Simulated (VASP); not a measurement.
Set up this calculation in VASP 6.6.1, as the native input.

```
Task                   : single point
Functional             : LDA
Potentials or basis    : VASP PAW LDA potentials, release 64 (Ag)
Cutoff                 : 400 eV
k mesh                 : 15 × 15 × 1
Occupations            : methfessel-paxton, width 0.1 eV
Spin                   : no spin polarisation
Dipole correction      : yes
Further INCAR settings : ALGO = Normal; EDIFF = 1e-06; NBANDS = 30; NELMDL = -8
```

The structure of Ag lies in POSCAR:

```
Ag
1.0
    2.8621935848      0.0000000000      0.0000000000
   -1.4310967924      2.4787323550      0.0000000000
    0.0000000000      0.0000000000     28.6587599178
Ag
4
Direct
    0.6666666667      0.3333333333      0.5323634990
    0.3333333333      0.6666666667      0.6133551305
    0.0000000000      1.0000000000      0.6929860685
    0.6666666667      0.3333333333      0.7724335239
```

These files were run (other wordings do the same):

INCAR

```
PREC = Accurate
ENCUT = 400
EDIFF = 1E-6
ISMEAR = 1
SIGMA = 0.1
LREAL = F
LASPH = T
NELM = 120
ALGO = Normal
ISIF = 2
LWAVE = F
LCHARG = F
LDIPOL = T
IDIPOL = 3
DIPOL = 0.5 0.5 0.653
GGA = CA
NBANDS = 30
GGA_COMPAT = F
NELMDL = -8
```

KPOINTS

```
Automatic mesh
0
Gamma
  15 15 1
```

Potentials or basis: VASP PAW LDA potentials, release 64 (Ag).

Run with:

```sh
$ cat potpaw_LDA.64/Ag/POTCAR > POTCAR
$ mpirun -np 1 vasp_std > vasp.out
```

It gave:

```yaml
Largest_force: 0.217 eV/Å
Band_gap_on_the_k_mesh: zero (bands 22 and 23 overlap by 6.50 eV)
```

Wall time 2.5 min on 1 thread of Intel Xeon 8481C, on a shared host, peak memory 0.25 GiB.
